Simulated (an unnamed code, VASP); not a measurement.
## Two plane-wave programs on TiO2

INCAR

```
SYSTEM = TiO2
PREC     = Accurate       ! precision mode
ENCUT    = 1340           ! plane-wave cutoff, eV
EDIFF    = 1E-6           ! SCF threshold, eV
ISMEAR   = 0              ! smearing method
SIGMA    = 0.01           ! smearing width, eV
LREAL    = .False.        ! projectors in reciprocal space
LASPH    = .True.         ! aspherical terms in the spheres
NELM     = 120            ! most SCF steps
ALGO     = Normal         ! electronic algorithm
ISIF     = 2              ! what is computed and relaxed
LWAVE    = .False.        ! write WAVECAR
LCHARG   = .True.         ! write CHGCAR
GGA      = B5             ! functional
ALDAX    = 1.0          
AGGAX    = 1.0          
AGGAC    = 1.0          
ALDAC    = 0.0          
LELF     = .True.         ! ELF
LVHAR    = .True.       
NBANDS   = 33             ! bands
GGA_COMPAT= .False.
```

KPOINTS

```
regular mesh
0
Gamma
  8 8 8
  0 0 0
```

File POSCAR:

```
TiO2
1.0
   -1.8921000000      1.8921000000      4.7573000000
    1.8921000000     -1.8921000000      4.7573000000
    1.8921000000      1.8921000000     -4.7573000000
Ti O
2 4
Direct
    0.0000000000      0.0000000000      0.0000000000
    0.7500000000      0.2500000000      0.5000000000
    0.2081000000      0.2081000000      0.0000000000
    0.9581000000      0.4581000000      0.5000000000
    0.5419000000      0.0419000000      0.5000000000
    0.7919000000      0.7919000000      0.0000000000
```

Input for the unnamed code:

```yaml
crystal:
  lattice:
    - [-1.8921, 1.8921, 4.7573]
    - [1.8921, -1.8921, 4.7573]
    - [1.8921, 1.8921, -4.7573]
  atoms:
    - { symbol: Ti, position: [0.0, 0.0, 0.0] }
    - { symbol: Ti, position: [0.75, 0.25, 0.5] }
    - { symbol: O, position: [0.2081, 0.2081, 0.0] }
    - { symbol: O, position: [0.9581, 0.4581, 0.5] }
    - { symbol: O, position: [0.5419, 0.0419, 0.5] }
    - { symbol: O, position: [0.7919, 0.7919, 0.0] }
basis:
  ecutwfc: 550.0
kpoints:
  mp_grid:
    grid: [8, 8, 8]
hamiltonian:
  xc: blyp
scf:
  convergence:
    dr2_threshold: 1.0e-09
  occupations:
    method: fixed
output:
  stress: true
```

Alike in both runs: task single point; functional BLYP; k mesh 8 × 8 × 8; no spin polarisation.

|  | VASP | unnamed code |
| --- | --- | --- |
| version | VASP 6.6.1 | unnamed code |
| potentials or method | VASP PAW PBE potentials, release 64 (Ti_sv, O_h), cutoff 1340 eV | plane waves, PAW |
| occupations | gaussian, width 0.01 eV | fixed |
| valence electrons in the cell | 48 | 48 |

```tsv
	VASP	unnamed code	unnamed code less VASP
pressure (GPa)	11.0	10.2	-0.86
traceless stress, the component that is largest in VASP (GPa)	1.24	1.34	+0.094
```

VASP's potentials were made for PBE, not for BLYP. The unnamed code's warnings: stress scf threshold loose.
